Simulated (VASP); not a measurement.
**Ba: single point with PBE+D3(BJ)**

The system is Ba.

```
Ba
1.0
     2.08643   -3.61504    0.00000
     2.08643    3.61504    0.00000
     0.00000    0.00000    3.84692
Ba
1
Direct
  0.00000 0.00000 0.00000
```

This isn't the form of Ba at room conditions, which is bcc.

* Program: VASP 6.6.1
* Task: single point
* Functional: PBE
* Dispersion: D3(BJ)
* Potentials or basis: VASP PAW PBE potentials, release 64 (Ba_sv)
* Cutoff: 520 eV
* k mesh: 12 × 12 × 12
* Occupations: gaussian, width 0.1 eV
* Spin: no spin polarisation
* Dipole correction: no
* k mesh for the DOS: 18 × 18 × 18
* Occupations for the DOS: tetrahedron
* Further INCAR settings: ALGO = Normal; EDIFF = 1e-06

```yaml
Valence_electrons_inside_the_program's_atomic_spheres: Ba 7.93
Dispersion_energy_per_atom: -0.218 eV
```

Levels at points of the mesh, in eV from the Fermi level:
```tsv
k point	band 1	band 2	band 3	band 4	band 5	band 6	band 7	band 8	band 9
(0.00, 0.00, 0.00)	-29.06	-13.92	-13.92	-13.84	-2.78	0.02	1.72	1.73	5.16
(0.50, 0.00, 0.00)	-29.00	-14.57	-14.07	-13.76	-1.04	0.43	1.18	2.93	4.67
(0.50, 0.50, 0.00)	-29.00	-14.57	-14.07	-13.76	-1.04	0.43	1.18	2.93	4.67
(0.00, 0.00, 0.50)	-28.98	-14.71	-13.83	-13.83	-0.84	0.77	2.33	2.34	2.78
(0.50, 0.00, 0.50)	-28.92	-14.59	-14.44	-13.97	-1.02	0.13	1.91	3.55	4.07
(0.50, 0.50, 0.50)	-28.92	-14.59	-14.44	-13.97	-1.02	0.13	1.92	3.55	4.06
```

Run time: 4.8 min on 1 thread of Intel(R) Xeon(R) 6975P-C (Granite Rapids), on a shared host, peak memory 0.61 GiB.

Caveat: spin-orbit coupling is left out, which moves the levels of the heavy elements.
